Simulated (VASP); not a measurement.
Set up this calculation in VASP 6.6.1, as the native input.

| Quantity | Value |
| --- | --- |
| Task | single point |
| Functional | PBEsol |
| Potentials or basis | VASP PAW PBE potentials, release 64 (Mg, Se) |
| Cutoff | 600 eV |
| k mesh | 8 × 8 × 8 |
| Occupations | gaussian, width 0.02 eV |
| Spin | no spin polarisation |
| Dipole correction | no |
| Further INCAR settings | ALGO = Normal; EDIFF = 1e-06; NBANDS = 11 |

The structure of MgSe lies in POSCAR:

```
MgSe
1.0
    0.0000000000      2.9680006677      2.9680006677
    2.9680006677      0.0000000000      2.9680006677
    2.9680006677      2.9680006677      0.0000000000
Mg Se
1 1
Direct
    0.0000000000      0.0000000000      0.0000000000
    0.7500000000      0.7500000000      0.7500000000
```

The input as run:

INCAR

```
SYSTEM = MgSe
ALGO = Normal
EDIFF = 1E-6
ENCUT = 600
GGA = PS
GGA_COMPAT = .FALSE.
ISIF = 2
ISMEAR = 0
LASPH = .TRUE.
LCHARG = .FALSE.
LREAL = .FALSE.
LWAVE = .FALSE.
NBANDS = 11
NELM = 120
PREC = Accurate
SIGMA = 0.02
```

KPOINTS

```
k-points
0
G
  8 8 8
  0 0 0
```

Potentials or basis: VASP PAW PBE potentials, release 64 (Mg, Se).

Launch:

```sh
$ cat potpaw_PBE.64/Mg/POTCAR potpaw_PBE.64/Se/POTCAR > POTCAR
$ mpirun -np 1 vasp_std > vasp.out
```

It gave:

| Item | Value |
| --- | --- |
| Pressure | 0.0 GPa |
| Band gap on the k mesh | 2.52 eV |

Caveat: the PAW data sets were made with another functional, which shifts forces and pressure a little.

Run time: 25 s on 1 thread of AMD EPYC 7R43 64-Core Processor (Zen 3), on a shared host, peak memory 0.18 GiB.
